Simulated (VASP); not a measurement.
# W2Se (P4/nmm) in VASP: relaxation of cell and atoms with PBE

Aim: the relaxation of cell and atoms of W2Se with PBE.

Program: VASP 6.6.1. These are calculated values, not measurements. Logs are shortened: lines on timing, memory, paths and dates and some standing lists are left out, and cuts for length are marked.

## Step 1: The cell of the first run

The structure is tetragonal, space group P4/nmm (No. 129). Conventional cell: a = 4.003 Å, b = 4.003 Å, c = 6.929 Å, α = 90.00°, β = 90.00°, γ = 90.00°. Within 3.5 Å of W (site symmetry -4m2) lie 8 W at 2.64 to 2.83 Å and 4 Se at 3.15 Å. Within 3.5 Å of W (site symmetry 4mm) lie 4 W at 2.64 Å and 5 Se at 2.77 to 2.92 Å. Se (site symmetry 4mm) has 9 W at 2.77 to 3.15 Å and 4 Se at 3.50 Å within 3.6 Å.

## Step 2: Relaxation of cell and atoms, PBE

Input file INCAR:

```
PREC = Accurate
ENCUT = 500
EDIFF = 1E-7
ISMEAR = 0
SIGMA = 0.1
LREAL = F
LASPH = T
NELM = 120
ALGO = Normal
ISIF = 3
LWAVE = F
LCHARG = F
GGA = PE
IBRION = 2
NSW = 100
EDIFFG = -0.01
GGA_COMPAT = F
NELMIN = 4
```

Input file KPOINTS:

```
regular mesh
0
Gamma
  10 10 6
```

Input file POSCAR:

```
W2Se
1.0
    4.0030860205      0.0000000000      0.0000000000
    0.0000000000      4.0030860205      0.0000000000
    0.0000000000      0.0000000000      6.9286998395
W Se
4 2
Direct
    0.0000000000      0.0000000000      0.0000000000
    0.5000000000      0.5000000000      0.0000000000
    0.0000000000      0.5000000000      0.2490104511
    0.5000000000      0.0000000000      0.7509895489
    0.0000000000      0.5000000000      0.6486195021
    0.5000000000      0.0000000000      0.3513804979
```

Potentials or basis: VASP PAW PBE potentials, release 64 (W_sv, Se).

The run is started by

```
$ cat potpaw_PBE.64/W_sv/POTCAR potpaw_PBE.64/Se/POTCAR > POTCAR
$ mpirun -np 1 vasp_std > vasp.out
```

OUTCAR:

```text
PREC = Accurate
   ENCUT = 500
   EDIFF = 1E-7
   ISMEAR = 0
   LREAL = F
   LASPH = T
   NELM = 120
   ISIF = 3
   GGA = PE
   IBRION = 2
   NSW = 100
   EDIFFG = -0.01
   NELMIN = 4

 ion  position               nearest neighbor table
   1  0.000  0.000  0.000-   3 2.64   4 2.64   3 2.64   4 2.64   2 2.83   2 2.83   2 2.83   2 2.83

   2  0.500  0.500  0.000-   3 2.64   4 2.64   4 2.64   3 2.64   1 2.83   1 2.83   1 2.83   1 2.83

   3  0.000  0.500  0.249-   1 2.64   2 2.64   1 2.64   2 2.64   5 2.77   6 2.92   6 2.92   6 2.92
                             6 2.92
   4  0.500  0.000  0.751-   1 2.64   2 2.64   2 2.64   1 2.64   6 2.77   5 2.92   5 2.92   5 2.92
                             5 2.92
   5  0.000  0.500  0.649-   3 2.77   4 2.92   4 2.92   4 2.92   4 2.92
   6  0.500  0.000  0.351-   4 2.77   3 2.92   3 2.92   3 2.92   3 2.92

  LATTYP: Found a simple tetragonal cell.
 ALAT       =     4.0030860205
 C/A-ratio  =     1.7308396082

  Lattice vectors:

 A1 = (   4.0030860205,   0.0000000000,   0.0000000000)
 A2 = (   0.0000000000,   4.0030860205,   0.0000000000)
 A3 = (   0.0000000000,   0.0000000000,   6.9286998395)

Analysis of symmetry for initial positions (statically):
=====================================================================
 Subroutine PRICEL returns:
 Original cell was already a primitive cell.

 Routine SETGRP: Setting up the symmetry group for a
 simple tetragonal supercell.

 Subroutine GETGRP returns: Found 16 space group operations
 (whereof  8 operations were pure point group operations)
 out of a pool of 16 trial point group operations.

The static configuration has the point symmetry D_2d.
 The point group associated with its full space group is D_4h.

Analysis of symmetry for dynamics (positions and initial velocities):
=====================================================================
 Subroutine PRICEL returns:
 Original cell was already a primitive cell.

 Routine SETGRP: Setting up the symmetry group for a
 simple tetragonal supercell.

 Subroutine GETGRP returns: Found 16 space group operations
 (whereof  8 operations were pure point group operations)
 out of a pool of 16 trial point group operations.

The dynamic configuration has the point symmetry D_2d.
 The point group associated with its full space group is D_4h.

 Subroutine INISYM returns: Found 16 space group operations
 (whereof  8 operations are pure point group operations),
 and found     1 'primitive' translations

----------------------------------------------------------------------------------------

                                     Primitive cell

  volume of cell :     111.0303

  direct lattice vectors                    reciprocal lattice vectors
     4.003086020  0.000000000  0.000000000     0.249807272  0.000000000  0.000000000
     0.000000000  4.003086020  0.000000000     0.000000000  0.249807272  0.000000000
     0.000000000  0.000000000  6.928699840     0.000000000  0.000000000  0.144327222

  length of vectors
     4.003086020  4.003086020  6.928699840     0.249807272  0.249807272  0.144327222

  position of ions in fractional coordinates (direct lattice)
     0.000000000  0.000000000  0.000000000
     0.500000000  0.500000000  0.000000000
     0.000000000  0.500000000  0.249010451
     0.500000000  0.000000000  0.750989549
     0.000000000  0.500000000  0.648619502
     0.500000000  0.000000000  0.351380498

  ion indices of the primitive-cell ions
   primitive index   ion index
                 1           1
                 2           2
                 3           3
                 4           4
                 5           5
                 6           6

----------------------------------------------------------------------------------------

 KPOINTS: regular mesh

Automatic generation of k-mesh.
 Grid dimensions read from file:
 generate k-points for:   10   10    6

 Generating k-lattice:

  Cartesian coordinates                     Fractional coordinates (reciprocal lattice)
     0.024980727  0.000000000  0.000000000     0.100000000  0.000000000  0.000000000
     0.000000000  0.024980727  0.000000000     0.000000000  0.100000000  0.000000000
     0.000000000  0.000000000  0.024054537     0.000000000  0.000000000  0.166666667

  Length of vectors
     0.024980727  0.024980727  0.024054537

  Shift w.r.t. Gamma in fractional coordinates (k-lattice)
     0.000000000  0.000000000  0.000000000

 Subroutine IBZKPT returns following result:
 ===========================================

 Found     84 irreducible k-points:

 Following reciprocal coordinates:
            Coordinates               Weight
  0.000000  0.000000  0.000000      1.000000
  0.100000  0.000000  0.000000      4.000000
  0.200000  0.000000  0.000000      4.000000
  0.300000  0.000000  0.000000      4.000000
  0.400000  0.000000  0.000000      4.000000
  0.500000  0.000000  0.000000      2.000000
[... 16 lines left out ...]
  0.100000  0.000000  0.166667      8.000000
  0.200000  0.000000  0.166667      8.000000
 [... further k-points ...]
   k-points           NKPTS =     84   k-points in BZ     NKDIM =     84   number of bands    NBANDS=     40
   number of dos      NEDOS =    301   number of ions     NIONS =      6
   total plane-waves  NPLWV =  48600
   dimension x,y,z NGX =    30 NGY =   30 NGZ =   54
   dimension x,y,z NGXF=    60 NGYF=   60 NGZF=  108
   ions per type =               4   2
   NGX,Y,Z   is equivalent  to a cutoff of  12.46, 12.46, 12.96 a.u.
   NGXF,Y,Z  is equivalent  to a cutoff of  24.92, 24.92, 25.91 a.u.
 SYSTEM =  unknown system
   PREC   = accura    normal or accurate (medium, high low for compatibility)
   ISTART =      0    job   : 0-new  1-cont  2-samecut
   ICHARG =      2    charge: 1-file 2-atom 10-const
   ISPIN  =      1    spin polarized calculation?
   LNONCOLLINEAR =      F non collinear calculations
   LSORBIT =      F    spin-orbit coupling
   LASPH  =      T    aspherical Exc in radial PAW
   ENCUT  =  500.0 eV  36.75 Ry    6.06 a.u.   7.30  7.30 12.63*2*pi/ulx,y,z
   NELM   =    120;   NELMIN=  4; NELMDL= -5     # of ELM steps
   EDIFF  = 0.1E-06   stopping-criterion for ELM
   LREAL  =      F    real-space projection
   EDIFFG = -.1E-01   stopping-criterion for IOM
   NSW    =    100    number of steps for IOM
   IBRION =      2    ionic relax: 0-MD 1-quasi-New 2-CG
   NFREE  =      1    steps in history (QN), initial steepest desc. (CG)
   ISIF   =      3    stress and relaxation
   ISYM   =      2    0-nonsym 1-usesym 2-fastsym
   POTIM  = 0.5000    time-step for ionic-motion
   TEBEG  =    0.0;   TEEND  =   0.0 temperature during run
   PSTRESS=    0.0 pullay stress
   NELECT =      68.0000    total number of electrons
   NUPDOWN=      -1.0000    fix difference up-down
   EMIN   =  10.00;   EMAX   =-10.00  energy-range for DOS
   EFERMI =   0.00;   METHOD = LEGACY
   ISMEAR =     0;   SIGMA  =   0.10  broadening in eV -4-tet -1-fermi 0-gaus
   EFERMI_NEDOS =   21; number of points for ismear=-14 and -15
   IALGO  =     38    algorithm
   IMIX   =      4    mixing-type and parameters
     AMIX     =   0.40;   BMIX     =  1.00
     AMIX_MAG =   1.60;   BMIX_MAG =  1.00
  volume/ion in A,a.u.               =      18.51       124.88
  Fermi-wavevector in a.u.,A,eV,Ry     =   1.390264  2.627218 26.297802  1.932834
  Thomas-Fermi vector in A             =   2.514216
   LORBIT       =      0    0 simple, 1 ext, 2 COOP (PROOUT), +10 PAW based schemes
   GGA     = PE    functional components
   LHFCALC =     F    Hartree Fock is set to
   AEXX    =    0.0000 exact exchange contribution
   IVDW    =     0    specifies the selected vdW correction
   LEPSILON=     F    determine dielectric tensor
   LRPA    =     F    only Hartree local field effects (RPA)
 conjugate gradient relaxation of ions
 non-spin polarized calculation
 Gauss-broadening in eV      SIGMA  =   0.10
  energy-cutoff  :      500.00
  volume of cell :      111.03
 maximum number of plane-waves:      2851
 NGX is ok and might be reduce to    30
   NGX = 15   NGY = 15   NGZ = 25

--------------------------------------- Ionic step        1  -------------------------------------------

 number of electron      67.9999984 magnetization

 Free energy of the ion-electron system (eV)
  ---------------------------------------------------
  ext. energy  EPLUGINS =         0.00000000
  ---------------------------------------------------
  free energy    TOTEN  =       -55.42986195 eV

  energy without entropy =      -55.41018593  energy(sigma->0) =      -55.42002394

------------------------ aborting loop because EDIFF is reached ----------------------------------------

  FORCE on cell =-STRESS in cart. coord.  units (eV):
  Direction    XX          YY          ZZ          XY          YZ          ZX
  --------------------------------------------------------------------------------------
  -------------------------------------------------------------------------------------
  Total        0.8848516      0.8848516      0.7956529      0.0000000      0.0000000      0.0000000
  in kB       12.7684869     12.7684869     11.4813422      0.0000000      0.0000000      0.0000000
  external PRESSURE =      12.3394386 kB  Pullay stress =       0.0000000 kB
[... 225 lines left out ...]
  energy  without entropy=      -55.4306361711  energy(sigma->0) =      -55.44054980

--------------------------------------- Ionic step        7  -------------------------------------------

 number of electron      67.9999995 magnetization

 Free energy of the ion-electron system (eV)
  ---------------------------------------------------
  ext. energy  EPLUGINS =         0.00000000
  ---------------------------------------------------
  free energy    TOTEN  =       -55.45104699 eV

  energy without entropy =      -55.43075694  energy(sigma->0) =      -55.44090196

 E-fermi :   8.1661     XC(G=0): -11.8944

 val. band max:        8.1618843366   @ k =   0.4000   0.4000   0.1667
 cond. band min:       8.1672516932   @ k =   0.5000   0.5000   0.3333
 fundamental gap:      0.0053673566
 Fermi energy:         8.1660993662

 k-point     1 :       0.0000    0.0000    0.0000
  band No.  band energies     occupation
      1     -65.5722      2.00000
      2     -65.4959      2.00000
      3     -65.3838      2.00000
      4     -65.3765      2.00000
      5     -30.2568      2.00000
      6     -30.2568      2.00000
[... 1021 lines left out ...]
     39      10.4121      0.00000
     40      10.6516      0.00000

 [... further k-points ...]
[... 5 lines left out ...]
  --------------------------------------------------------------------------------------
  -------------------------------------------------------------------------------------
  Total        0.0572270      0.0572270      0.0182142      0.0000000      0.0000000      0.0000000
  in kB        0.8102302      0.8102302      0.2578796      0.0000000      0.0000000      0.0000000
  external PRESSURE =       0.6261133 kB  Pullay stress =       0.0000000 kB
[... 21 lines left out ...]
  FREE ENERGIE OF THE ION-ELECTRON SYSTEM (eV)
  ---------------------------------------------------
  free  energy   TOTEN  =       -55.4510469878 eV

  energy  without entropy=      -55.4307569353  energy(sigma->0) =      -55.44090196

 reached required accuracy - stopping structural energy minimisation
```

It took 16 min on 1 thread of AMD EPYC 9R45 (Zen 5), shared host; peak memory 0.38 GiB.

What came out:

```yaml
Free_energy: -55.4510 eV
Relaxed_volume: 18.86 Å³/atom
Relaxed_cell: a = 4.044 Å, b = 4.044 Å, c = 6.921 Å, α = 90.00°, β = 90.00°, γ = 90.00°
Space_group_after_relaxing_to_0.1_Å: P4/nmm (No. 129)
Energy_gained_by_relaxing: 3.5 meV/atom
Ionic_steps: 7
Pressure_after_relaxing: 0.1 GPa
Largest_force_after_relaxing: 0.010 eV/Å
Band_gap_on_the_k_mesh: zero (bands 34 and 35 overlap by 0.96 eV)
```

Forces on the atoms (eV/Å):
```
W    0.000  0.000  0.000
W    0.000  0.000  0.000
W    0.000  0.000 -0.010
W    0.000  0.000  0.010
Se   0.000  0.000  0.009
Se   0.000  0.000 -0.009
```

Step by step:
```tsv
step	energy change (eV)	largest force (eV/Å)	pressure (GPa)	volume (Å³)
1	0.0000	0.1767	1.23	111.03
2	-0.0020	0.4271	-1.91	113.34
3	-0.0062	0.3152	-0.52	112.29
4	-0.0158	0.1402	-0.29	112.74
5	-0.0194	0.0866	-0.04	113.21
6	-0.0206	0.0467	0.00	113.19
7	-0.0212	0.0096	0.06	113.16
```

Final structure:
```cif
data_structure
_symmetry_space_group_name_H-M 'P 1'
_symmetry_Int_Tables_number 1
_cell_length_a 4.0435
_cell_length_b 4.0435
_cell_length_c 6.9213
_cell_angle_alpha 90.000
_cell_angle_beta 90.000
_cell_angle_gamma 90.000
_cell_volume 113.16
loop_
_atom_site_label
_atom_site_type_symbol
_atom_site_fract_x
_atom_site_fract_y
_atom_site_fract_z
_atom_site_occupancy
W1 W 0.00000 0.00000 0.00000 1
W2 W 0.50000 0.50000 0.00000 1
W3 W 0.00000 0.50000 0.24344 1
W4 W 0.50000 0.00000 0.75656 1
Se1 Se 0.00000 0.50000 0.64351 1
Se2 Se 0.50000 0.00000 0.35649 1
```

Caveat: spin-orbit coupling is left out, which moves the levels of the heavy elements.
